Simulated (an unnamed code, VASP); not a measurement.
## Sc in VASP and in the unnamed code

The input POSCAR:

```
Sc
1.0
   -1.8440528287      1.8440528287      1.8440528287
    1.8440528287     -1.8440528287      1.8440528287
    1.8440528287      1.8440528287     -1.8440528287
Sc
1
Direct
    0.0000000000      0.0000000000      0.0000000000
```

INCAR.step1

```
PREC     = Accurate       # precision mode
ENCUT    = 550            # plane-wave cutoff, eV
ISMEAR   = 0              # smearing method
SIGMA    = 0.05           # smearing width, eV
LREAL    = False          # projectors in reciprocal space
LASPH    = True           # aspherical terms in the spheres
NELM     = 120            # most SCF steps
NBANDS   = 12             # bands
GGA      = PE             # functional
ALGO     = Normal         # electronic algorithm
EDIFF    = 1E-5           # SCF threshold, eV
LWAVE    = True           # write WAVECAR
LCHARG   = False          # write CHGCAR
GGA_COMPAT= False
```

INCAR.step2

```
PREC     = Accurate       # precision mode
ENCUT    = 550            # plane-wave cutoff, eV
EDIFF    = 1E-6           # SCF threshold, eV
ISMEAR   = 0              # smearing method
SIGMA    = 0.05           # smearing width, eV
LREAL    = False          # projectors in reciprocal space
LASPH    = True           # aspherical terms in the spheres
NELM     = 120            # most SCF steps
ALGO     = Normal         # electronic algorithm
ISIF     = 2              # what is computed and relaxed
LWAVE    = False          # write WAVECAR
LCHARG   = True           # write CHGCAR
METAGGA  = R2SCAN         # meta-GGA
LMIXTAU  = True         
LELF     = True           # ELF
LVHAR    = True         
NBANDS   = 12             # bands
ISTART   = 1            
GGA_COMPAT= False
```

The input KPOINTS:

```
Automatic mesh
0
Gamma
  16 16 16
```

Input for the unnamed code:

```yaml
crystal:
  lattice:
    - [-1.8440528287, 1.8440528287, 1.8440528287]
    - [1.8440528287, -1.8440528287, 1.8440528287]
    - [1.8440528287, 1.8440528287, -1.8440528287]
  atoms:
    - { symbol: Sc, position: [0.0, 0.0, 0.0] }
basis:
  ecutwfc: 500
  ecutrho_ratio: 4
kpoints:
  mp_grid: { grid: [16, 16, 16] }
hamiltonian:
  xc: r2scan
scf:
  occupations: { method: gaussian, width: 0.05 }
output:
  forces: true
  stress: true
  eigenvalues: true
```

Alike in both runs: task single point; functional r2SCAN; k mesh 16 × 16 × 16; occupations gaussian, width 0.05 eV; no spin polarisation.

```csv
,VASP,unnamed code
version,VASP 6.6.1,unnamed code
potentials or method,"VASP PAW PBE potentials, release 64 (Sc_sv)","scalar-relativistic, plane waves, PAW"
plane-wave cutoff (eV),550,500
valence electrons in the cell,11,11
```

```tsv
	VASP	unnamed code	unnamed code less VASP
pressure (GPa)	0.2	0.0	-0.19
```

VASP's potentials were made for PBE, not for r2SCAN. The functional is the same, so the differences come from potentials, cutoffs and numerics.
